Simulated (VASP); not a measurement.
# V3F (Pm-3m) in VASP: a series of runs, part 2 of 2

VASP 6.6.1. Earlier steps stand in the parts before.

## (5) Single point, PBE, collinear spin, ferromagnetic start

This run uses another cell than the first one, of 12.05 Å³/atom.

INCAR reads:

```
SYSTEM = V3F
ALGO = Normal
EDIFF = 1E-7
ENCUT = 520
GGA = PE
ISIF = 2
ISMEAR = 0
ISPIN = 2
LASPH = .True.
LCHARG = .False.
LMAXMIX = 4
LORBIT = 11
LREAL = .False.
LWAVE = .False.
MAGMOM = 2 2 2 0
NBANDS = 35
NELM = 150
PREC = Accurate
SIGMA = 0.1
```

KPOINTS reads:

```
k-points
0
Gamma
  6 6 6
  0 0 0
```

POSCAR reads:

```
V3F
1.0
    3.6391075506      0.0000000000      0.0000000000
    0.0000000000      3.6391075506      0.0000000000
    0.0000000000      0.0000000000      3.6391075506
V F
3 1
Direct
    0.0000000000      0.5000000000      0.5000000000
    0.5000000000      0.0000000000      0.5000000000
    0.5000000000      0.5000000000      0.0000000000
    0.0000000000      0.0000000000      0.0000000000
```

Potentials or basis: VASP PAW PBE potentials, release 64 (V_sv, F).

Run with:

```console
$ cat potpaw_PBE.64/V_sv/POTCAR potpaw_PBE.64/F/POTCAR > POTCAR
$ mpirun -np 1 vasp_std > vasp.out
```

OUTCAR:

```text
SYSTEM = V3F
   EDIFF = 1E-7
   ENCUT = 520
   GGA = PE
   ISIF = 2
   ISMEAR = 0
   ISPIN = 2
   LASPH = .True.
   LORBIT = 11
   LREAL = .False.
   NELM = 150
   PREC = Accurate

 ion  position               nearest neighbor table
   1  0.000  0.500  0.500-   2 2.57   3 2.57   3 2.57   2 2.57   2 2.57   3 2.57   3 2.57   2 2.57

   2  0.500  0.000  0.500-   1 2.57   3 2.57   3 2.57   1 2.57   3 2.57   3 2.57   1 2.57   1 2.57

   3  0.500  0.500  0.000-   1 2.57   2 2.57   1 2.57   2 2.57   2 2.57   2 2.57   1 2.57   1 2.57

   4  0.000  0.000  0.000-

  LATTYP: Found a simple cubic cell.
 ALAT       =     3.6391075506

  Lattice vectors:

 A1 = (   3.6391075506,   0.0000000000,   0.0000000000)
 A2 = (   0.0000000000,   3.6391075506,   0.0000000000)
 A3 = (   0.0000000000,   0.0000000000,   3.6391075506)

Analysis of symmetry for initial positions (statically):
=====================================================================
 Subroutine PRICEL returns:
 Original cell was already a primitive cell.

 Routine SETGRP: Setting up the symmetry group for a
 simple cubic supercell.

 Subroutine GETGRP returns: Found 48 space group operations
 (whereof 48 operations were pure point group operations)
 out of a pool of 48 trial point group operations.

The static configuration has the point symmetry O_h .

Analysis of symmetry for dynamics (positions and initial velocities):
=====================================================================
 Subroutine PRICEL returns:
 Original cell was already a primitive cell.

 Routine SETGRP: Setting up the symmetry group for a
 simple cubic supercell.

 Subroutine GETGRP returns: Found 48 space group operations
 (whereof 48 operations were pure point group operations)
 out of a pool of 48 trial point group operations.

The dynamic configuration has the point symmetry O_h .

Analysis of structural, dynamic, and magnetic symmetry:
[... 160 lines left out ...]

 E-fermi :   9.4913     XC(G=0): -12.6209

 val. band max:        9.4900609524   @ k =   0.5000   0.1667   0.0000
 cond. band min:       9.5602241728   @ k =   0.5000   0.5000   0.0000
 fundamental gap:      0.0701632204
 Fermi energy:         9.4912918660

 spin component 1

 k-point     1 :       0.0000    0.0000    0.0000
  band No.  band energies     occupation
      1     -54.4698      1.00000
      2     -54.1869      1.00000
      3     -54.1869      1.00000
      4     -28.6258      1.00000
      5     -28.6258      1.00000
      6     -28.6258      1.00000
[... 749 lines left out ...]
     34      14.4914      0.00000
     35      14.4914      0.00000
 Fermi energy:         9.4912918660

 spin component 2

 k-point     1 :       0.0000    0.0000    0.0000
  band No.  band energies     occupation
      1     -54.4699      1.00000
      2     -54.1870      1.00000
      3     -54.1870      1.00000
      4     -28.6258      1.00000
      5     -28.6258      1.00000
      6     -28.6258      1.00000
[... 749 lines left out ...]
     34      14.4914      0.00000
     35      14.4914      0.00000

------------------------ aborting loop because EDIFF is reached ----------------------------------------

  FORCE on cell =-STRESS in cart. coord.  units (eV):
  Direction    XX          YY          ZZ          XY          YZ          ZX
  --------------------------------------------------------------------------------------
  -------------------------------------------------------------------------------------
  Total        3.0863290      3.0863290      3.0863290      0.0000000      0.0000000     -0.0000000
  in kB      102.6049068    102.6049068    102.6049068      0.0000000      0.0000000     -0.0000000
  external PRESSURE =     102.6049068 kB  Pullay stress =       0.0000000 kB

 VOLUME and BASIS-vectors are now :
 -----------------------------------------------------------------------------
  energy-cutoff  :      520.00
  volume of cell :       48.19
      direct lattice vectors                 reciprocal lattice vectors
     3.639107551  0.000000000  0.000000000     0.274792648  0.000000000  0.000000000
     0.000000000  3.639107551  0.000000000     0.000000000  0.274792648  0.000000000
     0.000000000  0.000000000  3.639107551     0.000000000  0.000000000  0.274792648

 POSITION                                       TOTAL-FORCE (eV/Angst)
 -----------------------------------------------------------------------------------
      0.00000      1.81955      1.81955         0.000000      0.000000      0.000000
      1.81955      0.00000      1.81955         0.000000      0.000000      0.000000
      1.81955      1.81955      0.00000         0.000000      0.000000      0.000000
      0.00000      0.00000      0.00000         0.000000      0.000000      0.000000
 -----------------------------------------------------------------------------------
    total drift:                                0.000000      0.000000      0.000000

  FREE ENERGIE OF THE ION-ELECTRON SYSTEM (eV)
  ---------------------------------------------------
  free  energy   TOTEN  =       -27.7735129796 eV

  energy  without entropy=      -27.7550896863  energy(sigma->0) =      -27.76430133

 total charge

# of ion       s       p       d       tot
------------------------------------------
    1        2.337   6.154   3.219  11.710
    2        2.337   6.154   3.219  11.710
    3        2.337   6.154   3.219  11.710
    4        1.799   4.195   0.000   5.994
--------------------------------------------------
tot          8.810  22.656   9.658  41.125

 magnetization (x)

# of ion       s       p       d       tot
------------------------------------------
    1        0.000  -0.000  -0.000  -0.000
    2        0.000  -0.000  -0.000  -0.000
    3        0.000  -0.000  -0.000  -0.000
    4        0.000   0.000   0.000   0.000
--------------------------------------------------
tot          0.000  -0.000  -0.000  -0.000
```

OSZICAR:

```text
N       E                     dE             d eps       ncg     rms          rms(c)
DAV:   1     0.644187790857E+03    0.64419E+03   -0.26851E+04  2800   0.153E+03
DAV:   2     0.455142042211E+01   -0.63964E+03   -0.61254E+03  2827   0.506E+02
DAV:   3    -0.281340040899E+02   -0.32685E+02   -0.30823E+02  3066   0.126E+02
DAV:   4    -0.287509550619E+02   -0.61695E+00   -0.61024E+00  2897   0.167E+01
DAV:   5    -0.287552831653E+02   -0.43281E-02   -0.43276E-02  2887   0.166E+00    0.302E+01
DAV:   6    -0.277979660028E+02    0.95732E+00   -0.13242E+01  3095   0.278E+01    0.808E+00
DAV:   7    -0.278239765714E+02   -0.26011E-01   -0.17521E+00  3344   0.974E+00    0.550E+00
DAV:   8    -0.277721453008E+02    0.51831E-01   -0.22588E-01  2847   0.346E+00    0.183E+00
DAV:   9    -0.277735586492E+02   -0.14133E-02   -0.57629E-02  2806   0.139E+00    0.849E-01
DAV:  10    -0.277732419485E+02    0.31670E-03   -0.35998E-03  3280   0.520E-01    0.384E-01
DAV:  11    -0.277734828598E+02   -0.24091E-03   -0.13573E-03  2870   0.223E-01    0.854E-02
DAV:  12    -0.277735154148E+02   -0.32555E-04   -0.11345E-04  2863   0.708E-02    0.260E-02
DAV:  13    -0.277735137466E+02    0.16682E-05   -0.26159E-05  2836   0.343E-02    0.905E-03
DAV:  14    -0.277735134710E+02    0.27555E-06   -0.14728E-06  2931   0.118E-02    0.376E-03
DAV:  15    -0.277735132997E+02    0.17134E-06   -0.61414E-07  2478   0.523E-03    0.232E-03
DAV:  16    -0.277735130168E+02    0.28290E-06   -0.79457E-08  1457   0.196E-03    0.964E-04
DAV:  17    -0.277735129796E+02    0.37185E-07   -0.31543E-08  1409   0.116E-03
   1 F= -.27773513E+02 E0= -.27764301E+02  d E =-.184233E-01  mag=    -0.0000
```

stdout:

```text
POSCAR found type information on POSCAR V F
 POSCAR found :  2 types and       4 ions
 scaLAPACK will be used
 LDA part: xc-table for (Slater+PW92), standard interpolation
 POSCAR, INCAR and KPOINTS ok, starting setup
 FFT: planning ... GRIDC
 FFT: planning ... GRID_SOFT
 FFT: planning ... GRID
 WAVECAR not read
 entering main loop
```

It took 92 s on 1 thread of Oxide Virtual Turin-like, shared host; peak memory 0.16 GiB.

Results:

```yaml
Free_energy: -27.7735 eV
Pressure: 10.3 GPa
Band_gap_on_the_k_mesh: zero (filled and empty bands overlap)
Net_moment: 0.00 μB per cell
Valence_electrons_inside_the_program's_atomic_spheres: V 11.71; F 5.99
```

Levels at points of the mesh, in eV from the Fermi level:
Spin up:
| k point | band 21 | band 22 | band 23 | band 24 | band 25 | band 26 |
| --- | --- | --- | --- | --- | --- | --- |
| (0.00, 0.00, 0.00) | -2.20 | -2.20 | -2.20 | 1.54 | 1.54 | 1.54 |
| (0.50, 0.00, 0.00) | -0.73 | -0.05 | -0.05 | -0.03 | -0.03 | 0.83 |
| (0.50, 0.50, 0.00) | 0.07 | 0.15 | 0.15 | 0.37 | 0.37 | 0.74 |
| (0.50, 0.50, 0.50) | -0.08 | -0.08 | -0.08 | 1.32 | 1.43 | 1.43 |
Spin down:
| k point | band 20 | band 21 | band 22 | band 23 | band 24 | band 25 | band 26 | band 27 |
| --- | --- | --- | --- | --- | --- | --- | --- | --- |
| (0.00, 0.00, 0.00) | -2.35 | -2.20 | -2.20 | -2.20 | 1.54 | 1.54 | 1.54 | 2.81 |
| (0.50, 0.00, 0.00) | -1.08 | -0.73 | -0.05 | -0.05 | -0.03 | -0.03 | 0.83 | 1.25 |
| (0.50, 0.50, 0.00) | -1.13 | 0.07 | 0.15 | 0.15 | 0.37 | 0.37 | 0.74 | 1.14 |
| (0.50, 0.50, 0.50) | -1.57 | -0.08 | -0.08 | -0.08 | 1.32 | 1.43 | 1.43 | 1.43 |

Caveat: the cell stands under pressure; the moments typed at the start vanished in this run. With open d or f shells a metallic result of PBE can be an artefact of self-interaction; +U or a hybrid may open a gap.

## (6) Relaxation of cell and atoms, PBE

INCAR reads:

```
PREC     = Accurate       # precision mode
ENCUT    = 600            # plane-wave cutoff, eV
EDIFF    = 1E-6           # SCF threshold, eV
ISMEAR   = 0              # smearing method
SIGMA    = 0.1            # smearing width, eV
LREAL    = F              # projectors in reciprocal space
LASPH    = T              # aspherical terms in the spheres
NELM     = 80             # most SCF steps
ALGO     = Fast           # electronic algorithm
ISIF     = 3              # what is computed and relaxed
LWAVE    = F              # write WAVECAR
LCHARG   = F              # write CHGCAR
GGA      = PE             # functional
IBRION   = 2              # ionic algorithm
NSW      = 100            # ionic steps
EDIFFG   = -0.01          # ionic threshold
```

KPOINTS reads:

```
regular mesh
0
Gamma
  12 12 12
```

POSCAR reads:

```
V3F
1.0
    3.7158414505      0.0000000000      0.0000000000
    0.0000000000      3.7158414505      0.0000000000
    0.0000000000      0.0000000000      3.7158414505
V F
3 1
Direct
    0.0000000000      0.5000000000      0.5000000000
    0.5000000000      0.0000000000      0.5000000000
    0.5000000000      0.5000000000      0.0000000000
    0.0000000000      0.0000000000      0.0000000000
```

Potentials or basis: VASP PAW PBE potentials, release 64 (V_sv, F).

Run with:

```console
$ cat potpaw_PBE.64/V_sv/POTCAR potpaw_PBE.64/F/POTCAR > POTCAR
$ mpirun -np 1 vasp_std > vasp.out
```

Run time: 3.3 min. Hardware: 1 thread of Oxide Virtual Turin-like, shared host; peak memory 0.21 GiB.

The run converged. Its results:

```
Free energy                           : -27.8933 eV
Relaxed volume                        : 12.85 Å³/atom
Relaxed cell                          : a = 3.718 Å, b = 3.718 Å, c = 3.718 Å, α = 90.00°, β = 90.00°, γ = 90.00°
Space group after relaxing (to 0.1 Å) : Pm-3m (No. 221)
Energy gained by relaxing             : 0.0 meV/atom
Ionic steps                           : 2
Pressure after relaxing               : -0.1 GPa
Band gap on the k mesh                : zero (bands 23 and 24 overlap by 0.22 eV)
```

Final structure:
```cif
data_structure
_symmetry_space_group_name_H-M 'P 1'
_symmetry_Int_Tables_number 1
_cell_length_a 3.7179
_cell_length_b 3.7179
_cell_length_c 3.7179
_cell_angle_alpha 90.000
_cell_angle_beta 90.000
_cell_angle_gamma 90.000
_cell_volume 51.39
loop_
_atom_site_label
_atom_site_type_symbol
_atom_site_fract_x
_atom_site_fract_y
_atom_site_fract_z
_atom_site_occupancy
V1 V 0.00000 0.50000 0.50000 1
V2 V 0.50000 0.00000 0.50000 1
V3 V 0.50000 0.50000 0.00000 1
F1 F 0.00000 0.00000 0.00000 1
```

Levels at points of the mesh, in eV from the Fermi level:
```tsv
k point	band 19	band 20	band 21	band 22	band 23	band 24	band 25	band 26	band 27
(0.00, 0.00, 0.00)	-2.15	-2.15	-2.01	-2.01	-2.01	1.44	1.44	1.44	2.58
(0.50, 0.00, 0.00)	-1.24	-1.02	-0.66	-0.07	-0.07	-0.06	-0.06	0.80	1.13
(0.50, 0.50, 0.00)	-1.25	-1.08	0.02	0.13	0.13	0.29	0.29	0.68	1.07
(0.50, 0.50, 0.50)	-2.60	-1.46	-0.07	-0.07	-0.07	1.05	1.34	1.34	1.34
```

Caveat: the run has no spin polarisation. With open d or f shells a metallic result of PBE can be an artefact of self-interaction; +U or a hybrid may open a gap.

## (7) Summary

```csv
task,spin,cell,k mesh,cutoff (eV),gap on the mesh (eV),pressure (GPa),relaxed volume (Å³/atom)
single point,off,"a = 3.716 Å, 4 atoms",6 × 6 × 6,520,none,0.4,-
single point,off,"a = 3.717 Å, 4 atoms",12 × 12 × 12,520,none,0.0,-
relaxation of cell and atoms,off,"relaxed from a = 3.639 Å, 4 atoms",6 × 6 × 6,600,none,0.0,12.87
single point,"collinear, ferromagnetic start","a = 3.639 Å, 4 atoms",6 × 6 × 6,520,none,10.3,-
relaxation of cell and atoms,off,"relaxed from a = 3.716 Å, 4 atoms",12 × 12 × 12,600,none,-0.1,12.85
```

Alike in all rows: level PBE; potentials or basis VASP PAW PBE potentials, release 64 (V_sv, F); smearing gaussian 0.1 eV.

Caveats: the cell stands under pressure (at least some runs); the moments typed at the start vanished in this run (at least some runs).

Total energies depend on the potentials used, so only differences within one code and one set of settings carry meaning.

The gap in the log of VASP goes by the Fermi energy; the results here count the filled bands.